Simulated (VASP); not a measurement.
FePt:

```
Pt Fe
1.0
     2.72350    0.00000    0.00000
     0.00000    2.72350    0.00000
     0.00000    0.00000    3.72000
Pt Fe
1 1
Direct
  0.50000 0.50000 0.50000
  0.00000 0.00000 0.00000
```

| Quantity | Value |
| --- | --- |
| Program | VASP 6.6.1 |
| Task | relaxation of cell and atoms |
| Functional | RPBE |
| Dispersion | D4 |
| Potentials or basis | VASP PAW PBE potentials, release 64 (Pt, Fe) |
| Cutoff | 600 eV |
| k mesh | 10 × 10 × 7 |
| Occupations | fermi-dirac, width 0.05 eV |
| Spin | collinear spin, ferromagnetic start |
| Starting moments | [0.0, 3.0] μB |

At the start: pressure -3.1 GPa; volume 13.80 Å³/atom.

How do energy, volume and symmetry change on relaxing?

Over 5 steps the energy falls by 2.0 meV/atom and the volume is 13.60 Å³/atom (-1.5 %); space group P4/mmm (No. 123, to 0.1 Å) before and after; moment 3.27 μB per cell.

The path:
| step | energy change (eV) | largest force (eV/Å) | pressure (GPa) | volume (Å³) |
| --- | --- | --- | --- | --- |
| 1 | 0.0000 | 0.0000 | -3.08 | 27.59 |
| 2 | 0.0066 | 0.0000 | 5.54 | 26.55 |
| 3 | -0.0040 | 0.0000 | 0.01 | 27.18 |
| 4 | -0.0040 | 0.0000 | -0.09 | 27.19 |
| 5 | -0.0041 | 0.0000 | -0.05 | 27.19 |

Final structure:
```
Pt Fe
1.0
     2.70913    0.00000    0.00000
     0.00000    2.70913    0.00000
     0.00000    0.00000    3.70483
Pt Fe
1 1
Direct
  0.50000 0.50000 0.50000
  0.00000 0.00000 0.00000
```

Caveat: the dispersion term is far too large for a dense solid, which distorts pressure and volume; the PAW data sets were made with another functional, which shifts forces and pressure a little.

The RPBE+D4 cell relaxation behind this (2 atoms in its input) took 1.7 min of wall time on one MPI rank of Intel Xeon 6975P-C (Granite Rapids). Command: `mpirun -np 1 vasp_std > vasp.out`. The host was shared with other jobs.
